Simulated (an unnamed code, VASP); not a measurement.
CrO2: VASP beside the unnamed code

```
Cr O
1.0
     4.44373    0.00000    0.00000
     0.00000    4.44373    0.00000
     0.00000    0.00000    2.92114
Cr O
2 4
Cartesian
  0.0000 0.0000 0.0000
  2.2219 2.2219 1.4606
  1.3495 1.3495 0.0000
  0.8724 3.5714 1.4606
  3.0942 3.0942 0.0000
  3.5714 0.8724 1.4606
```

Alike in both runs: functional PBE; k mesh 4 × 4 × 6; occupations gaussian, width 0.05 eV; collinear spin.

The unnamed code relaxed the structure, and its values are those at the end. VASP's run is a single point on that final structure, the one shown.

|  | VASP | unnamed code |
| --- | --- | --- |
| version | VASP 6.6.1 | unnamed code |
| potentials or method | VASP PAW PBE potentials, release 64 (Cr_sv, O) | scalar-relativistic, plane waves, PAW |
| plane-wave cutoff (eV) | 700 | 420 |
| valence electrons in the cell | 52 | 52 |

```csv
,VASP,unnamed code,unnamed code less VASP
gap on the k mesh at the Fermi level (eV),none,none,-
pressure (GPa),-0.8,0.1,+0.90
net moment per atom (μB),0.67,0.67,0.000
size of the moment on the site where the two differ most (μB),1.95,1.75,-0.204
```

Site moments also hang on the region over which each program counts them. A gap of «none» marks a metal or a gap that the smearing closes.

Time and hardware:

- unnamed code: 8.3 s of wall time on 4 threads of an Arm Neoverse V2, started by `dft run input.yaml --threads 4 --pin off --max-ram 10240MiB --backend cpu --events-out ev --progress --plain --runs-dir out`.

Each time is that of a single run on a host shared with other jobs, which can slow it. The unnamed code's time covers its whole relaxation, of 5 steps. The unnamed code was a development build.
